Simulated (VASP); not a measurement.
A run of VASP 6.6.1 is set up as follows.

File INCAR:

```
SYSTEM = GdMn3
ALGO = Normal
EDIFF = 1E-6
ENCUT = 600
GGA = PE
GGA_COMPAT = .FALSE.
ISIF = 2
ISMEAR = -1
ISPIN = 2
KPAR = 4
LASPH = .TRUE.
LCHARG = .TRUE.
LDAU = .TRUE.
LDAUJ = 0 0
LDAUL = 3 2
LDAUPRINT = 1
LDAUTYPE = 2
LDAUU = 4.44 1.78
LMAXMIX = 6
LORBIT = 11
LREAL = .FALSE.
LVHAR = .TRUE.
LWAVE = .FALSE.
MAGMOM = -8.12 -8.12 3.88 3.88 3.88 3.88 3.88 3.88
NBANDS = 71
NELM = 200
PREC = Accurate
SIGMA = 0.1
```

The input KPOINTS:

```
k-points
0
G
  4 6 4
  0 0 0
```

File POSCAR:

```
GdMn3
1.0
   -4.0748103000      0.0000000000     -4.0748103000
    0.0000000000     -4.0748103000      0.0000000000
   -4.0748103000      0.0000000000      4.0748103000
Gd Mn
2 6
Direct
    0.0000000000      0.0000000000      0.0000000000
    0.5000000000      0.0000000000      0.5000000000
    0.7500000000      0.5000000000      0.2500000000
    0.2500000000      0.5000000000      0.7500000000
    0.0000000000      0.0000000000      0.5000000000
    0.5000000000      0.0000000000      0.0000000000
    0.7500000000      0.5000000000      0.7500000000
    0.2500000000      0.5000000000      0.2500000000
```

Potentials or basis: VASP PAW PBE potentials, release 64 (Gd, Mn_pv).

The run is started by

```bash
$ cat potpaw_PBE.64/Gd/POTCAR potpaw_PBE.64/Mn_pv/POTCAR > POTCAR
$ mpirun -np 4 vasp_std > vasp.out
```

**Question.** What does it give for the pressure?

**Answer.** 7.9 GPa.

**Question.** Estimate the site moments.

**Answer.** Gd -7.21; Mn +3.51 μB.

Eigenvalues of the final occupation matrices:
```csv
site,spin,trace,eigenvalues
site 1 f,1,0.03,0.00 0.00 0.00 0.01 0.01 0.01 0.01
site 1 f,2,6.91,0.99 0.99 0.99 0.99 0.99 0.99 0.99
site 2 f,1,0.03,0.00 0.00 0.00 0.01 0.01 0.01 0.01
site 2 f,2,6.91,0.99 0.99 0.99 0.99 0.99 0.99 0.99
site 3 d,1,4.28,0.83 0.83 0.84 0.89 0.89
site 3 d,2,0.74,0.09 0.12 0.14 0.19 0.20
site 4 d,1,4.28,0.83 0.83 0.84 0.89 0.89
site 4 d,2,0.74,0.09 0.12 0.14 0.19 0.20
site 5 d,1,4.28,0.83 0.83 0.84 0.89 0.89
site 5 d,2,0.74,0.09 0.12 0.14 0.20 0.20
site 6 d,1,4.28,0.83 0.83 0.84 0.89 0.89
site 6 d,2,0.74,0.09 0.12 0.14 0.20 0.20
```

Caveat: the cell stands under pressure; spin-orbit coupling is left out, which moves the levels of the heavy elements. The state reached can hang on the start; a lower one may exist.

Time and hardware: the PBE+U single point behind this (8 atoms in its input) took 5.8 min of wall time on 4 MPI ranks of Intel Xeon Platinum 8488C (Sapphire Rapids). The host was shared with other jobs, which can slow a run.
